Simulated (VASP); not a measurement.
Crystal: InP.

```xyz
2
Lattice="0.0000 2.9800 2.9800 2.9800 0.0000 2.9800 2.9800 2.9800 0.0000" Properties=species:S:1:pos:R:3 pbc="T T T"
In    0.0000    0.0000    0.0000
P     1.4900    1.4900    1.4900
```

* Program: VASP 6.6.1
* Task: relaxation of cell and atoms
* Functional: LDA
* Potentials or basis: VASP PAW LDA potentials, release 64 (In_d, P)
* Cutoff: 500 eV
* k mesh: 10 × 10 × 10
* Occupations: gaussian, width 0.02 eV
* Spin: no spin polarisation

At the start: pressure -4.1 GPa; volume 26.46 Å³/atom.

Problem. Where does the relaxation end?

Solution. Over 3 steps the energy falls by 23.5 meV/atom and the volume is 24.74 Å³/atom (-6.5 %); space group F-43m (No. 216, to 0.1 Å) before and after.

Step by step:
| step | energy change (eV) | largest force (eV/Å) | pressure (GPa) | volume (Å³) |
| --- | --- | --- | --- | --- |
| 1 | 0.0000 | 0.0000 | -4.12 | 52.93 |
| 2 | -0.0349 | 0.0000 | 2.53 | 47.89 |
| 3 | -0.0471 | 0.0000 | -0.02 | 49.49 |

Final structure:
```
In P
1.0
     0.00000    2.91397    2.91397
     2.91397    0.00000    2.91397
     2.91397    2.91397    0.00000
In P
1 1
Direct
  0.00000 0.00000 0.00000
  0.25000 0.25000 0.25000
```

Run time: the LDA cell relaxation behind this (2 atoms in its input) took 50 s on one MPI rank of Intel Xeon 8481C. Command: `mpirun -np 1 vasp_std > vasp.out`. The host was shared with other jobs.
